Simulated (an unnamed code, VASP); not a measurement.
**One calculation of Pd, two programs**

```
Pd
1.0
     2.69027    0.00000    0.00000
    -1.34514    2.32984    0.00000
     0.00000    0.00000    4.53433
Pd
2
Direct
  0.33333 0.66667 0.25000
  0.66667 0.33333 0.75000
```

Alike in both runs: task single point; functional LDA; k mesh 13 × 13 × 7; occupations fermi-dirac, width 0.05 eV; non-collinear spin, spin-orbit coupling.

|  | VASP | unnamed code |
| --- | --- | --- |
| version | VASP 6.6.1 | unnamed code |
| potentials or method | VASP PAW LDA potentials, release 64 (Pd), cutoff 520 eV | plane waves (420 eV) with PAW, fully relativistic with spin-orbit coupling |
| valence electrons in the cell | 20 | 36 |

|  | VASP | unnamed code | unnamed code less VASP |
| --- | --- | --- | --- |
| net moment per atom (μB) | 0.00 | 0.00 | 0.000 |

LDA's correlation is that of Perdew and Zunger in VASP and of Perdew and Wang (1992) in the unnamed code. VASP's potentials hold 20 valence electrons a cell and the unnamed code's 36, so a difference there can come from the potentials and not from the codes. The unnamed code's warnings: seeded moment not kept.
